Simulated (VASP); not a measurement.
# Fe (Im-3m) in VASP: single point with LDA

Aim: the single point of Fe with LDA.

Program: VASP 6.6.1. These are calculated values, not measurements. Logs are shortened: lines on timing, memory, paths and dates and some standing lists are left out, and cuts for length are marked.

**1. The cell of the first run**

It takes space group Im-3m (No. 229, cubic). Conventional cell: a = 2.751 Å, b = 2.751 Å, c = 2.751 Å, α = 90.00°, β = 90.00°, γ = 90.00°. Fe (site symmetry m-3m) has 14 Fe at 2.38 to 2.75 Å within 3.1 Å.

**2. Single point, LDA, collinear spin, ferromagnetic start**

The input, INCAR:

```
PREC     = Accurate       # precision mode
ENCUT    = 600            # plane-wave cutoff, eV
EDIFF    = 1E-6           # SCF threshold, eV
ISMEAR   = -1             # smearing method
SIGMA    = 0.05           # smearing width, eV
LREAL    = False          # projectors in reciprocal space
LASPH    = True           # aspherical terms in the spheres
NELM     = 200            # most SCF steps
ALGO     = Normal         # electronic algorithm
ISIF     = 2              # what is computed and relaxed
LWAVE    = False          # write WAVECAR
LCHARG   = False          # write CHGCAR
ISPIN    = 2              # spin polarisation
MAGMOM   = 2.19           # initial moments
LORBIT   = 11             # projections on sites
LMAXMIX  = 4              # l up to which the mixer works
GGA      = CA             # functional
NBANDS   = 14             # bands
GGA_COMPAT= False
```

The input, KPOINTS:

```
Automatic mesh
0
Gamma
  22 22 22
```

The input, POSCAR:

```
Fe
1.0
   -1.3753074488      1.3753074488      1.3753074488
    1.3753074488     -1.3753074488      1.3753074488
    1.3753074488      1.3753074488     -1.3753074488
Fe
1
Direct
    0.0000000000      0.0000000000      0.0000000000
```

Potentials or basis: VASP PAW LDA potentials, release 64 (Fe).

Launch:

```console
> cat potpaw_LDA.64/Fe/POTCAR > POTCAR
> mpirun -np 1 vasp_std > vasp.out
```

OUTCAR:

```text
PREC = Accurate
   ENCUT = 600
   EDIFF = 1E-6
   ISMEAR = -1
   LREAL = False
   LASPH = True
   NELM = 200
   ISIF = 2
   ISPIN = 2
   LORBIT = 11
   GGA = CA

 ion  position               nearest neighbor table
   1  0.000  0.000  0.000-

  LATTYP: Found a body centered cubic cell.
 ALAT       =     2.7506148976

  Lattice vectors:

 A1 = (  -1.3753074488,   1.3753074488,   1.3753074488)
 A2 = (   1.3753074488,  -1.3753074488,   1.3753074488)
 A3 = (   1.3753074488,   1.3753074488,  -1.3753074488)

Analysis of symmetry for initial positions (statically):
=====================================================================
 Subroutine PRICEL returns:
 Original cell was already a primitive cell.

 Routine SETGRP: Setting up the symmetry group for a
 body centered cubic supercell.

 Subroutine GETGRP returns: Found 48 space group operations
 (whereof 48 operations were pure point group operations)
 out of a pool of 48 trial point group operations.

The static configuration has the point symmetry O_h .

Analysis of symmetry for dynamics (positions and initial velocities):
=====================================================================
 Subroutine PRICEL returns:
 Original cell was already a primitive cell.

 Routine SETGRP: Setting up the symmetry group for a
 body centered cubic supercell.

 Subroutine GETGRP returns: Found 48 space group operations
 (whereof 48 operations were pure point group operations)
 out of a pool of 48 trial point group operations.

The dynamic configuration has the point symmetry O_h .

Analysis of structural, dynamic, and magnetic symmetry:
=====================================================================
 Subroutine PRICEL returns:
 Original cell was already a primitive cell.

 Routine SETGRP: Setting up the symmetry group for a
 body centered cubic supercell.

 Subroutine GETGRP returns: Found 48 space group operations
 (whereof 48 operations were pure point group operations)
 out of a pool of 48 trial point group operations.

The overall configuration has the point symmetry O_h .

 Subroutine INISYM returns: Found 48 space group operations
 (whereof 48 operations are pure point group operations),
 and found     1 'primitive' translations

----------------------------------------------------------------------------------------

                                     Primitive cell

  volume of cell :      10.4054

  direct lattice vectors                    reciprocal lattice vectors
    -1.375307449  1.375307449  1.375307449     0.000000000  0.363555073  0.363555073
     1.375307449 -1.375307449  1.375307449     0.363555073  0.000000000  0.363555073
     1.375307449  1.375307449 -1.375307449     0.363555073  0.363555073  0.000000000

  length of vectors
     2.382102377  2.382102377  2.382102377     0.514144515  0.514144515  0.514144515

  position of ions in fractional coordinates (direct lattice)
     0.000000000  0.000000000  0.000000000

  ion indices of the primitive-cell ions
   primitive index   ion index
                 1           1

----------------------------------------------------------------------------------------

 KPOINTS: Automatic mesh

Automatic generation of k-mesh.
 Grid dimensions read from file:
 generate k-points for:   22   22   22

 Generating k-lattice:

  Cartesian coordinates                     Fractional coordinates (reciprocal lattice)
     0.000000000  0.016525231  0.016525231     0.045454545  0.000000000  0.000000000
     0.016525231  0.000000000  0.016525231     0.000000000  0.045454545  0.000000000
     0.016525231  0.016525231  0.000000000     0.000000000  0.000000000  0.045454545

  Length of vectors
     0.023370205  0.023370205  0.023370205

  Shift w.r.t. Gamma in fractional coordinates (k-lattice)
     0.000000000  0.000000000  0.000000000

 Subroutine IBZKPT returns following result:
 ===========================================

 Found    328 irreducible k-points:

 Following reciprocal coordinates:
            Coordinates               Weight
  0.000000  0.000000  0.000000      1.000000
  0.045455  0.000000  0.000000     12.000000
  0.090909  0.000000  0.000000     12.000000
  0.136364  0.000000  0.000000     12.000000
  0.181818  0.000000  0.000000     12.000000
  0.227273  0.000000  0.000000     12.000000
[... 16 lines left out ...]
  0.090909  0.090909  0.000000     24.000000
  0.136364  0.090909  0.000000     48.000000
 [... further k-points ...]
   k-points           NKPTS =    328   k-points in BZ     NKDIM =    328   number of bands    NBANDS=     14
   number of dos      NEDOS =    301   number of ions     NIONS =      1
   total plane-waves  NPLWV =   8000
   dimension x,y,z NGX =    20 NGY =   20 NGZ =   20
   dimension x,y,z NGXF=    40 NGYF=   40 NGZF=   40
   ions per type =               1
   NGX,Y,Z   is equivalent  to a cutoff of  13.96, 13.96, 13.96 a.u.
   NGXF,Y,Z  is equivalent  to a cutoff of  27.92, 27.92, 27.92 a.u.
 SYSTEM =  unknown system
   PREC   = accura    normal or accurate (medium, high low for compatibility)
   ISTART =      0    job   : 0-new  1-cont  2-samecut
   ICHARG =      2    charge: 1-file 2-atom 10-const
   ISPIN  =      2    spin polarized calculation?
   LNONCOLLINEAR =      F non collinear calculations
   LSORBIT =      F    spin-orbit coupling
   LASPH  =      T    aspherical Exc in radial PAW
   ENCUT  =  600.0 eV  44.10 Ry    6.64 a.u.   4.76  4.76  4.76*2*pi/ulx,y,z
   NELM   =    200;   NELMIN=  2; NELMDL= -5     # of ELM steps
   EDIFF  = 0.1E-05   stopping-criterion for ELM
   LREAL  =      F    real-space projection
   EDIFFG = 0.1E-04   stopping-criterion for IOM
   NSW    =      0    number of steps for IOM
   IBRION =     -1    ionic relax: 0-MD 1-quasi-New 2-CG
   NFREE  =      0    steps in history (QN), initial steepest desc. (CG)
   ISIF   =      2    stress and relaxation
   ISYM   =      2    0-nonsym 1-usesym 2-fastsym
   POTIM  = 0.5000    time-step for ionic-motion
   TEBEG  =    0.0;   TEEND  =   0.0 temperature during run
   PSTRESS=    0.0 pullay stress
   NELECT =       8.0000    total number of electrons
   NUPDOWN=      -1.0000    fix difference up-down
   EMIN   =  10.00;   EMAX   =-10.00  energy-range for DOS
   EFERMI =   0.00;   METHOD = LEGACY
   ISMEAR =    -1;   SIGMA  =   0.05  broadening in eV -4-tet -1-fermi 0-gaus
   EFERMI_NEDOS =   21; number of points for ismear=-14 and -15
   IALGO  =     38    algorithm
   IMIX   =      4    mixing-type and parameters
     AMIX     =   0.40;   BMIX     =  1.00
     AMIX_MAG =   1.60;   BMIX_MAG =  1.00
  volume/ion in A,a.u.               =      10.41        70.22
  Fermi-wavevector in a.u.,A,eV,Ry     =   1.499748  2.834113 30.602834  2.249245
  Thomas-Fermi vector in A             =   2.611338
   LORBIT       =     11    0 simple, 1 ext, 2 COOP (PROOUT), +10 PAW based schemes
   GGA     = CA    functional components
   LHFCALC =     F    Hartree Fock is set to
   AEXX    =    0.0000 exact exchange contribution
   IVDW    =     0    specifies the selected vdW correction
   LEPSILON=     F    determine dielectric tensor
   LRPA    =     F    only Hartree local field effects (RPA)
 spin polarized calculation
  energy-cutoff  :      600.00
  volume of cell :       10.41
 maximum number of plane-waves:       370
   NGX =  9   NGY =  9   NGZ =  9

 number of electron       7.9999995 magnetization       1.9515374

 Free energy of the ion-electron system (eV)
  ---------------------------------------------------
  ext. energy  EPLUGINS =         0.00000000
  ---------------------------------------------------
  free energy    TOTEN  =        -9.22696841 eV

  energy without entropy =       -9.21775071  energy(sigma->0) =       -9.22235956

 E-fermi :   6.7051     XC(G=0): -13.9198

 val. band max:        6.7046014221   @ k =  -0.3636   0.4091   0.0909
 cond. band min:       6.7058515332   @ k =  -0.3182   0.3182   0.1818
 fundamental gap:      0.0012501111
 Fermi energy:         6.7050922465

 spin component 1

 k-point     1 :       0.0000    0.0000    0.0000
  band No.  band energies     occupation
      1      -2.3889      1.00000
      2       4.2089      1.00000
      3       4.2089      1.00000
      4       4.2089      1.00000
      5       5.7554      1.00000
      6       5.7554      1.00000
      7      32.3793      0.00000
      8      32.3793      0.00000
      9      32.3793      0.00000
     10      38.1188      0.00000
     11      38.1188      0.00000
     12      40.7983      0.00000
     13      40.7983      0.00000
     14      40.7983      0.00000
[... 375 lines left out ...]
 k-point    24 :       0.1364    0.0909    0.0000
  band No.  band energies     occupation
      1      -0.7617      1.00000
      2       3.8247      1.00000
      3       3.9447      1.00000
      4       5.2191      1.00000
      5       5.4340      1.00000
      6       5.8569      1.00000
      7      26.5913      0.00000
      8      28.3609      0.00000
      9      32.7146      0.00000
     10      33.1505      0.00000
     11      37.0833      0.00000
     12      38.7013      0.00000
     13      42.7148      0.00000
     14      42.7629      0.00000

 [... further k-points ...]

 spin component 2

 k-point     1 :       0.0000    0.0000    0.0000
  band No.  band energies     occupation
      1      -2.0164      1.00000
      2       5.7920      1.00000
      3       5.7920      1.00000
      4       5.7920      1.00000
      5       7.8525      0.00000
      6       7.8526      0.00000
      7      32.5517      0.00000
      8      32.5517      0.00000
      9      32.5517      0.00000
     10      38.5938      0.00000
     11      38.5938      0.00000
     12      41.5768      0.00000
     13      41.5768      0.00000
     14      41.5768      0.00000
[... 375 lines left out ...]
 k-point    24 :       0.1364    0.0909    0.0000
  band No.  band energies     occupation
      1      -0.3647      1.00000
      2       5.3501      1.00000
      3       5.4780      1.00000
      4       6.8563      0.04631
      5       7.4431      0.00000
      6       7.9621      0.00000
      7      27.2059      0.00000
      8      28.8876      0.00000
      9      33.1078      0.00000
     10      33.7854      0.00000
     11      37.5620      0.00000
     12      39.3409      0.00000
     13      43.1839      0.00000
     14      43.4039      0.00000

 [... further k-points ...]

------------------------ aborting loop because EDIFF is reached ----------------------------------------

  FORCE on cell =-STRESS in cart. coord.  units (eV):
  Direction    XX          YY          ZZ          XY          YZ          ZX
  --------------------------------------------------------------------------------------
  -------------------------------------------------------------------------------------
  Total       -0.0747067     -0.0747067     -0.0747067      0.0000000      0.0000000     -0.0000000
  in kB      -11.5029843    -11.5029843    -11.5029843      0.0000000      0.0000000     -0.0000000
  external PRESSURE =     -11.5029843 kB  Pullay stress =       0.0000000 kB

 VOLUME and BASIS-vectors are now :
 -----------------------------------------------------------------------------
  energy-cutoff  :      600.00
  volume of cell :       10.41
      direct lattice vectors                 reciprocal lattice vectors
    -1.375307449  1.375307449  1.375307449     0.000000000  0.363555073  0.363555073
     1.375307449 -1.375307449  1.375307449     0.363555073  0.000000000  0.363555073
     1.375307449  1.375307449 -1.375307449     0.363555073  0.363555073  0.000000000

 POSITION                                       TOTAL-FORCE (eV/Angst)
 -----------------------------------------------------------------------------------
      0.00000      0.00000      0.00000         0.000000     -0.000000     -0.000000
 -----------------------------------------------------------------------------------
    total drift:                                0.000000     -0.000000      0.000000

  FREE ENERGIE OF THE ION-ELECTRON SYSTEM (eV)
  ---------------------------------------------------
  free  energy   TOTEN  =        -9.2269684141 eV

  energy  without entropy=       -9.2177507070  energy(sigma->0) =       -9.22235956

 total charge

# of ion       s       p       d       tot
------------------------------------------
    1        0.527   0.616   6.333   7.476

 magnetization (x)

# of ion       s       p       d       tot
------------------------------------------
    1       -0.009  -0.034   1.962   1.919
```

Run time: 96 s. Hardware: 1 thread of Intel Xeon 8481C, shared host; peak memory 0.2 GiB.

What came out:

```
Free energy                                           : -9.2270 eV
Pressure                                              : -1.2 GPa
Net moment                                            : 1.95 μB per cell
Site moments                                          : Fe +1.92 μB
Valence electrons inside the program's atomic spheres : Fe 7.48
```
